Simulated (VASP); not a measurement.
# NiGe3O4 (F-43m) in VASP: relaxation of cell and atoms with PBE

Aim: the relaxation of cell and atoms of NiGe3O4 with PBE.

Program: VASP 6.6.1. These are calculated values, not measurements. Logs are shortened: lines on timing, memory, paths and dates and some standing lists are left out, and cuts for length are marked.

## Step 1: The cell of the first run

Symmetry: F-43m, No. 216, cubic system. Conventional cell: a = 7.533 Å, b = 7.533 Å, c = 7.533 Å, α = 90.00°, β = 90.00°, γ = 90.00°. Ni (site symmetry -43m) has 12 O at 3.13 Å and 14 Ge at 3.26 to 3.77 Å within 4.1 Å. Within 2.1 Å of Ge (site symmetry -43m) lie 4 O at 1.61 Å. Within 2.2 Å of Ge (site symmetry -43m) lie 4 O at 1.65 Å. Within 4.1 Å of Ge (site symmetry -43m) lie 12 O at 3.12 Å and 4 Ni at 3.26 Å and 10 Ge at 3.26 to 3.77 Å. Within 2.1 Å of O (site symmetry 3m) lie 2 Ge at 1.61 to 1.65 Å.

The cell was generated, and may not be a known phase.

## Step 2: Relaxation of cell and atoms, PBE, collinear spin, ferromagnetic start

INCAR reads:

```
SYSTEM = NiGe3O4
  PREC = Accurate
  ENCUT = 600
  EDIFF = 1E-7
  ISMEAR = 0
  SIGMA = 0.15
  LREAL = .FALSE.
  LASPH = .TRUE.
  NELM = 200
  ALGO = Normal
  ISIF = 3
  LWAVE = .FALSE.
  LCHARG = .FALSE.
  ISPIN = 2
  MAGMOM = 2 0 0 0 0 0 0 0
  LORBIT = 11
  LMAXMIX = 4
  GGA = PE
  IBRION = 2
  NSW = 36
  EDIFFG = -0.08
  GGA_COMPAT = .FALSE.
  NELMIN = 4
```

KPOINTS reads:

```
regular mesh
0
G
  3 3 3
  0 0 0
```

POSCAR reads:

```
NiGe3O4
1.0
    0.0000000000      3.7665220900      3.7665220900
    3.7665220900      0.0000000000      3.7665220900
    3.7665220900      3.7665220900      0.0000000000
Ni Ge O
1 3 4
Direct
    0.5000000000      0.5000000000      0.5000000000
    0.0000000000      0.0000000000      0.0000000000
    0.2500000000      0.2500000000      0.2500000000
    0.7500000000      0.7500000000      0.7500000000
    0.1232394400      0.1232394400      0.1232394400
    0.1232394400      0.1232394400      0.6302816900
    0.1232394400      0.6302816900      0.1232394400
    0.6302816900      0.1232394400      0.1232394400
```

Potentials or basis: VASP PAW PBE potentials, release 64 (Ni, Ge_d, O).

The run is started by

```
cat potpaw_PBE.64/Ni/POTCAR potpaw_PBE.64/Ge_d/POTCAR potpaw_PBE.64/O/POTCAR > POTCAR
mpirun -np 1 vasp_std > vasp.out
```

OUTCAR:

```text
SYSTEM = NiGe3O4
   PREC = Accurate
   ENCUT = 600
   EDIFF = 1E-7
   ISMEAR = 0
   LREAL = .FALSE.
   LASPH = .TRUE.
   NELM = 200
   ISIF = 3
   ISPIN = 2
   LORBIT = 11
   GGA = PE
   IBRION = 2
   NSW = 36
   EDIFFG = -0.08
   NELMIN = 4

 ion  position               nearest neighbor table
   1  0.500  0.500  0.500-
   2  0.000  0.000  0.000-   6 1.61   7 1.61   8 1.61   5 1.61
   3  0.250  0.250  0.250-   5 1.65   6 1.65   7 1.65   8 1.65
   4  0.750  0.750  0.750-
   5  0.123  0.123  0.123-   2 1.61   3 1.65
   6  0.123  0.123  0.630-   2 1.61   3 1.65
   7  0.123  0.630  0.123-   2 1.61   3 1.65
   8  0.630  0.123  0.123-   2 1.61   3 1.65

  LATTYP: Found a face centered cubic cell.
 ALAT       =     7.5330441800

  Lattice vectors:

 A1 = (   0.0000000000,   3.7665220900,   3.7665220900)
 A2 = (   3.7665220900,   0.0000000000,   3.7665220900)
 A3 = (   3.7665220900,   3.7665220900,   0.0000000000)

Analysis of symmetry for initial positions (statically):
=====================================================================
 Subroutine PRICEL returns:
 Original cell was already a primitive cell.

 Routine SETGRP: Setting up the symmetry group for a
 face centered cubic supercell.

 Subroutine GETGRP returns: Found 24 space group operations
 (whereof 24 operations were pure point group operations)
 out of a pool of 48 trial point group operations.

The static configuration has the point symmetry T_d .

Analysis of symmetry for dynamics (positions and initial velocities):
=====================================================================
 Subroutine PRICEL returns:
 Original cell was already a primitive cell.

 Routine SETGRP: Setting up the symmetry group for a
 face centered cubic supercell.

 Subroutine GETGRP returns: Found 24 space group operations
 (whereof 24 operations were pure point group operations)
 out of a pool of 48 trial point group operations.

The dynamic configuration has the point symmetry T_d .

Analysis of structural, dynamic, and magnetic symmetry:
=====================================================================
 Subroutine PRICEL returns:
 Original cell was already a primitive cell.

 Routine SETGRP: Setting up the symmetry group for a
 face centered cubic supercell.

 Subroutine GETGRP returns: Found 24 space group operations
 (whereof 24 operations were pure point group operations)
 out of a pool of 48 trial point group operations.

The overall configuration has the point symmetry T_d .

 Subroutine INISYM returns: Found 24 space group operations
 (whereof 24 operations are pure point group operations),
 and found     1 'primitive' translations

----------------------------------------------------------------------------------------

                                     Primitive cell

  volume of cell :     106.8690

  direct lattice vectors                    reciprocal lattice vectors
     0.000000000  3.766522090  3.766522090    -0.132748458  0.132748458  0.132748458
     3.766522090  0.000000000  3.766522090     0.132748458 -0.132748458  0.132748458
     3.766522090  3.766522090  0.000000000     0.132748458  0.132748458 -0.132748458

  length of vectors
     5.326666623  5.326666623  5.326666623     0.229927074  0.229927074  0.229927074

  position of ions in fractional coordinates (direct lattice)
     0.500000000  0.500000000  0.500000000
     0.000000000  0.000000000  0.000000000
     0.250000000  0.250000000  0.250000000
     0.750000000  0.750000000  0.750000000
     0.123239440  0.123239440  0.123239440
     0.123239440  0.123239440  0.630281690
     0.123239440  0.630281690  0.123239440
     0.630281690  0.123239440  0.123239440

  ion indices of the primitive-cell ions
   primitive index   ion index
                 1           1
                 2           2
                 3           3
                 4           4
                 5           5
                 6           6
                 7           7
                 8           8

----------------------------------------------------------------------------------------

 KPOINTS: regular mesh

Automatic generation of k-mesh.
 Grid dimensions read from file:
 generate k-points for:    3    3    3

 Generating k-lattice:

  Cartesian coordinates                     Fractional coordinates (reciprocal lattice)
    -0.044249486  0.044249486  0.044249486     0.333333333  0.000000000  0.000000000
     0.044249486 -0.044249486  0.044249486     0.000000000  0.333333333  0.000000000
     0.044249486  0.044249486 -0.044249486     0.000000000  0.000000000  0.333333333

  Length of vectors
     0.076642358  0.076642358  0.076642358

  Shift w.r.t. Gamma in fractional coordinates (k-lattice)
     0.000000000  0.000000000  0.000000000

 Subroutine IBZKPT returns following result:
 ===========================================

 Found      4 irreducible k-points:

 Following reciprocal coordinates:
            Coordinates               Weight
  0.000000  0.000000  0.000000      1.000000
  0.333333  0.000000  0.000000      8.000000
  0.333333  0.333333  0.000000      6.000000
 -0.333333  0.333333  0.000000     12.000000
   k-points           NKPTS =      4   k-points in BZ     NKDIM =      4   number of bands    NBANDS=     46
   number of dos      NEDOS =    301   number of ions     NIONS =      8
   total plane-waves  NPLWV = 110592
   dimension x,y,z NGX =    48 NGY =   48 NGZ =   48
   dimension x,y,z NGXF=    96 NGYF=   96 NGZF=   96
   ions per type =               1   3   4
   NGX,Y,Z   is equivalent  to a cutoff of  14.98, 14.98, 14.98 a.u.
   NGXF,Y,Z  is equivalent  to a cutoff of  29.96, 29.96, 29.96 a.u.
 SYSTEM =  NiGe3O4
   PREC   = accura    normal or accurate (medium, high low for compatibility)
   ISTART =      0    job   : 0-new  1-cont  2-samecut
   ICHARG =      2    charge: 1-file 2-atom 10-const
   ISPIN  =      2    spin polarized calculation?
   LNONCOLLINEAR =      F non collinear calculations
   LSORBIT =      F    spin-orbit coupling
   LASPH  =      T    aspherical Exc in radial PAW
   ENCUT  =  600.0 eV  44.10 Ry    6.64 a.u.  10.64 10.64 10.64*2*pi/ulx,y,z
   NELM   =    200;   NELMIN=  4; NELMDL= -5     # of ELM steps
   EDIFF  = 0.1E-06   stopping-criterion for ELM
   LREAL  =      F    real-space projection
   EDIFFG = -.8E-01   stopping-criterion for IOM
   NSW    =     36    number of steps for IOM
   IBRION =      2    ionic relax: 0-MD 1-quasi-New 2-CG
   NFREE  =      1    steps in history (QN), initial steepest desc. (CG)
   ISIF   =      3    stress and relaxation
   ISYM   =      2    0-nonsym 1-usesym 2-fastsym
   POTIM  = 0.5000    time-step for ionic-motion
   TEBEG  =    0.0;   TEEND  =   0.0 temperature during run
   PSTRESS=    0.0 pullay stress
   NELECT =      76.0000    total number of electrons
   NUPDOWN=      -1.0000    fix difference up-down
   EMIN   =  10.00;   EMAX   =-10.00  energy-range for DOS
   EFERMI =   0.00;   METHOD = LEGACY
   ISMEAR =     0;   SIGMA  =   0.15  broadening in eV -4-tet -1-fermi 0-gaus
   EFERMI_NEDOS =   21; number of points for ismear=-14 and -15
   IALGO  =     38    algorithm
   IMIX   =      4    mixing-type and parameters
     AMIX     =   0.40;   BMIX     =  1.00
     AMIX_MAG =   1.60;   BMIX_MAG =  1.00
  volume/ion in A,a.u.               =      13.36        90.15
  Fermi-wavevector in a.u.,A,eV,Ry     =   1.461265  2.761390 29.052439  2.135294
  Thomas-Fermi vector in A             =   2.577617
   LORBIT       =     11    0 simple, 1 ext, 2 COOP (PROOUT), +10 PAW based schemes
   GGA     = PE    functional components
   LHFCALC =     F    Hartree Fock is set to
   AEXX    =    0.0000 exact exchange contribution
   IVDW    =     0    specifies the selected vdW correction
   LEPSILON=     F    determine dielectric tensor
   LRPA    =     F    only Hartree local field effects (RPA)
 conjugate gradient relaxation of ions
 spin polarized calculation
 Gauss-broadening in eV      SIGMA  =   0.15
  energy-cutoff  :      600.00
  volume of cell :      106.87
 maximum number of plane-waves:      3578
 NGX is ok and might be reduce to    42

--------------------------------------- Ionic step        1  -------------------------------------------

 number of electron      75.9999989 magnetization      -0.0001363

 number of electron      75.9999989 magnetization       0.0000460

 Free energy of the ion-electron system (eV)
  ---------------------------------------------------
  ext. energy  EPLUGINS =         0.00000000
  ---------------------------------------------------
  free energy    TOTEN  =       -39.60967209 eV

  energy without entropy =      -39.59227634  energy(sigma->0) =      -39.60097422

 E-fermi :   5.9079     XC(G=0): -10.7716

 val. band max:        5.6589639993   @ k =   0.3333   0.3333   0.0000
 cond. band min:       6.0502835736   @ k =  -0.3333   0.3333   0.0000
 fundamental gap:      0.3913195742
 Fermi energy:         5.9078835573

 spin component 1

 k-point     1 :       0.0000    0.0000    0.0000
  band No.  band energies     occupation
      1     -21.2387      1.00000
      2     -21.2387      1.00000
      3     -21.2387      1.00000
      4     -20.7863      1.00000
      5     -20.7863      1.00000
      6     -20.7863      1.00000
[... 185 lines left out ...]
     45      12.3354      0.00000
     46      13.1790      0.00000
 Fermi energy:         5.9078835573

 spin component 2

 k-point     1 :       0.0000    0.0000    0.0000
  band No.  band energies     occupation
      1     -21.2387      1.00000
      2     -21.2387      1.00000
      3     -21.2387      1.00000
      4     -20.7863      1.00000
      5     -20.7863      1.00000
      6     -20.7863      1.00000
[... 522 lines left out ...]
  FREE ENERGIE OF THE ION-ELECTRON SYSTEM (eV)
  ---------------------------------------------------
  free  energy   TOTEN  =       -41.5252314271 eV

  energy  without entropy=      -41.4896221916  energy(sigma->0) =      -41.50742681

--------------------------------------- Ionic step        9  -------------------------------------------

 number of electron      76.0000001 magnetization      -0.0004248

 number of electron      76.0000001 magnetization       0.0000023

 Free energy of the ion-electron system (eV)
  ---------------------------------------------------
  ext. energy  EPLUGINS =         0.00000000
  ---------------------------------------------------
  free energy    TOTEN  =       -41.52663379 eV

  energy without entropy =      -41.49023014  energy(sigma->0) =      -41.50843197

 E-fermi :   3.9927     XC(G=0):  -9.8200

 val. band max:        3.8343219842   @ k =   0.3333   0.3333   0.0000
 cond. band min:       4.1329621403   @ k =  -0.3333   0.3333   0.0000
 fundamental gap:      0.2986401561
 Fermi energy:         3.9927283747

 spin component 1

 k-point     1 :       0.0000    0.0000    0.0000
  band No.  band energies     occupation
      1     -22.8794      1.00000
      2     -22.8794      1.00000
      3     -22.8794      1.00000
      4     -22.6781      1.00000
      5     -22.6781      1.00000
      6     -22.6781      1.00000
[... 185 lines left out ...]
     45       9.3915      0.00000
     46      10.1617      0.00000
 Fermi energy:         3.9927283747

 spin component 2

 k-point     1 :       0.0000    0.0000    0.0000
  band No.  band energies     occupation
      1     -22.8794      1.00000
      2     -22.8794      1.00000
      3     -22.8794      1.00000
      4     -22.6781      1.00000
      5     -22.6781      1.00000
      6     -22.6781      1.00000
[... 207 lines left out ...]
 POSITION                                       TOTAL-FORCE (eV/Angst)
 -----------------------------------------------------------------------------------
      4.01736      4.01736      4.01736         0.000000      0.000000      0.000000
      0.00000      0.00000      0.00000         0.000000      0.000000      0.000000
      2.00868      2.00868      2.00868         0.000000      0.000000      0.000000
      6.02603      6.02603      6.02603         0.000000      0.000000      0.000000
      1.00427      1.00427      1.00427        -0.013657     -0.013657     -0.013657
      3.01309      3.01309      1.00427         0.013657      0.013657     -0.013657
      3.01309      1.00427      3.01309         0.013657     -0.013657      0.013657
      1.00427      3.01309      3.01309        -0.013657      0.013657      0.013657
 -----------------------------------------------------------------------------------
    total drift:                               -0.000096     -0.000096     -0.000096

  FREE ENERGIE OF THE ION-ELECTRON SYSTEM (eV)
  ---------------------------------------------------
  free  energy   TOTEN  =       -41.5266337924 eV

  energy  without entropy=      -41.4902301395  energy(sigma->0) =      -41.50843197

 reached required accuracy - stopping structural energy minimisation

 total charge

# of ion       s       p       d       tot
------------------------------------------
    1        0.347   0.037   8.434   8.817
    2        0.933   1.260  10.514  12.708
    3        0.927   1.259  10.509  12.695
    4        1.330   0.667   9.966  11.963
    5        1.554   3.565   0.000   5.118
    6        1.554   3.565   0.000   5.118
    7        1.554   3.565   0.000   5.118
    8        1.554   3.565   0.000   5.118
--------------------------------------------------
tot          9.753  17.481  39.424  66.657

 magnetization (x)

# of ion       s       p       d       tot
------------------------------------------
    1        0.000   0.000  -0.000  -0.000
    2       -0.000  -0.000   0.000  -0.000
    3       -0.000  -0.000   0.000  -0.000
    4        0.000   0.000  -0.000   0.000
    5       -0.000   0.000   0.000   0.000
    6       -0.000   0.000   0.000   0.000
    7       -0.000   0.000   0.000   0.000
    8       -0.000   0.000   0.000   0.000
--------------------------------------------------
tot          0.000   0.000  -0.000  -0.000
```

It took 30 min on 1 thread of Oxide Virtual Turin-like, shared host; peak memory 0.4 GiB.

What came out:

| Item | Value |
| --- | --- |
| Free energy | -41.5266 eV |
| Relaxed volume | 16.21 Å³/atom |
| Relaxed cell | a = 5.681 Å, b = 5.681 Å, c = 5.681 Å, α = 60.00°, β = 60.00°, γ = 60.00° |
| Space group after relaxing (to 0.1 Å) | F-43m (No. 216) |
| Energy gained by relaxing | 239.6 meV/atom |
| Ionic steps | 9 |
| Pressure after relaxing | 0.0 GPa |
| Largest force after relaxing | 0.024 eV/Å |
| Band gap on the k mesh | 0.30 eV (least direct gap 0.39 eV) |
| Net moment | 0.00 μB per cell |
| Valence electrons inside the program's atomic spheres | Ni 8.82; Ge 12.71, 12.70, 11.96; O 5.12 |

Forces on the atoms (eV/Å):
```
Ni   0.000  0.000  0.000
Ge   0.000  0.000  0.000
Ge   0.000  0.000  0.000
Ge   0.000  0.000  0.000
O   -0.014 -0.014 -0.014
O    0.014  0.014 -0.014
O    0.014 -0.014  0.014
O   -0.014  0.014  0.014
```

The path:
| step | energy change (eV) | largest force (eV/Å) | pressure (GPa) | volume (Å³) |
| --- | --- | --- | --- | --- |
| 1 | 0.0000 | 2.4640 | 30.92 | 106.87 |
| 2 | -0.5073 | 3.1363 | -5.59 | 151.91 |
| 3 | -1.6646 | 2.6654 | 3.90 | 126.04 |
| 4 | -1.4278 | 2.3135 | -4.66 | 140.66 |
| 5 | -1.9095 | 0.1823 | -1.18 | 131.39 |
| 6 | -1.9098 | 0.2390 | -1.09 | 131.24 |
| 7 | -1.9097 | 0.2785 | -1.01 | 131.13 |
| 8 | -1.9156 | 0.0945 | 0.51 | 129.04 |
| 9 | -1.9170 | 0.0237 | 0.04 | 129.67 |

Final structure:
```
Ni Ge O
1.0
     0.00000    4.01736    4.01736
     4.01736    0.00000    4.01736
     4.01736    4.01736    0.00000
Ni Ge O
1 3 4
Cartesian
  4.0174 4.0174 4.0174
  0.0000 0.0000 0.0000
  2.0087 2.0087 2.0087
  6.0260 6.0260 6.0260
  1.0043 1.0043 1.0043
  3.0131 3.0131 1.0043
  3.0131 1.0043 3.0131
  1.0043 3.0131 3.0131
```

Caveat: the k points lie up to 0.45 Å⁻¹ apart in the final cell; the volume moved by over 15 % at a fixed basis, so the end points are rough; the moments typed at the start vanished in this run; an odd mesh through Γ misses points on the zone boundary, where band edges can lie.
